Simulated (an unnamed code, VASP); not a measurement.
Two plane-wave programs on MgO

```
Mg O
1.0
     0.00000    2.10070    2.10070
     2.10070    0.00000    2.10070
     2.10070    2.10070    0.00000
Mg O
1 1
Direct
  0.00000 0.00000 0.00000
  0.50000 0.50000 0.50000
```

Alike in both runs: functional HSE06; k mesh 6 × 6 × 6; occupations gaussian, width 0.02 eV; no spin polarisation.

The unnamed code relaxed the structure, and its values are those at the end. VASP's run is a single point on that final structure, the one shown.

```csv
,VASP,unnamed code
version,VASP 6.6.1,unnamed code
potentials or method,"VASP PAW PBE potentials, release 64 (Mg, O)","scalar-relativistic, plane waves, PAW"
plane-wave cutoff (eV),520,420
valence electrons in the cell,8,16
```

VASP gave:

```
gap on the k mesh at the Fermi level (eV) : 6.52
least direct gap on the mesh (eV)         : 6.52
pressure (GPa)                            : -0.3
```

Problem. Which values does the unnamed code return?

Solution. gap on the k mesh at the Fermi level (eV): 6.56; least direct gap on the mesh (eV): 6.56; pressure (GPa): 0.0.

VASP's potentials hold 8 valence electrons a cell and the unnamed code's 16, so a difference there can come from the potentials and not from the codes.

The k mesh is coarse, so the values compare programs but aren't converged.

How long it took:

|  | unnamed code | VASP |
| --- | --- | --- |
| wall time | 10 s | not given |
| run on | 4 threads | 1 core |
| processor | Arm Neoverse V2 | Intel Xeon Platinum 8559C (Emerald Rapids) |
| launch command | `dft run input.yaml --threads 4 --pin off --max-ram 10240MiB --backend cpu --events-out ev --progress --plain --runs-dir out` | `mpirun -np 1 vasp_std > vasp.out` |

Each run was timed once on a host shared with other jobs, which can slow it. The unnamed code's time covers its whole relaxation, of 6 steps. The unnamed code was a development build.
